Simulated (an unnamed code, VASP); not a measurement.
# WSe2: VASP beside the unnamed code

```xyz
3
Lattice="3.3278 0.0000 0.0000 -1.6639 2.8820 0.0000 0.0000 0.0000 30.7219" Properties=species:S:1:pos:R:3 pbc="T T T"
W     0.0000    0.0000    9.0000
Se    0.0000    1.9213   10.6727
Se    1.6639    0.9607    7.3273
```

Alike in both runs: task single point; functional r2SCAN; k mesh 12 × 12 × 1; occupations fermi-dirac, width 0.02 eV; no spin polarisation.

|  | VASP | unnamed code |
| --- | --- | --- |
| version | VASP 6.6.1 | unnamed code |
| potentials or method | VASP PAW PBE potentials, release 64 (W_sv, Se) | plane waves, PAW |
| plane-wave cutoff (eV) | 520 | 500 |
| valence electrons in the cell | 26 | 46 |

```tsv
	VASP	unnamed code	unnamed code less VASP
rms of the force components (eV/Å)	0.016	0.001	-0.0151
```

VASP's potentials were made for PBE, not for r2SCAN. Atom by atom the forces differ by 0.015 eV/Å (rms over components). VASP's potentials hold 26 valence electrons a cell and the unnamed code's 46, so a difference there can come from the potentials and not from the codes.

Spin-orbit coupling is off throughout.

Run times:

|  | VASP | unnamed code |
| --- | --- | --- |
| wall time | not given | 13 s |
| run on | 1 core | 2 threads |
| processor | AMD EPYC 7R43 (Zen 3) | Arm Neoverse V2 |
| launch command | `mpirun -np 1 vasp_std > vasp.out` | `dft run input.yaml --threads 2 --pin off --max-ram 2764MiB --backend cpu --events-out ev --progress --plain --runs-dir out` |

Each time is that of a single run on a shared host, so it is rough. A run may also have computed things that aren't shown. The unnamed code was a development build. These times show the scale of the cost.
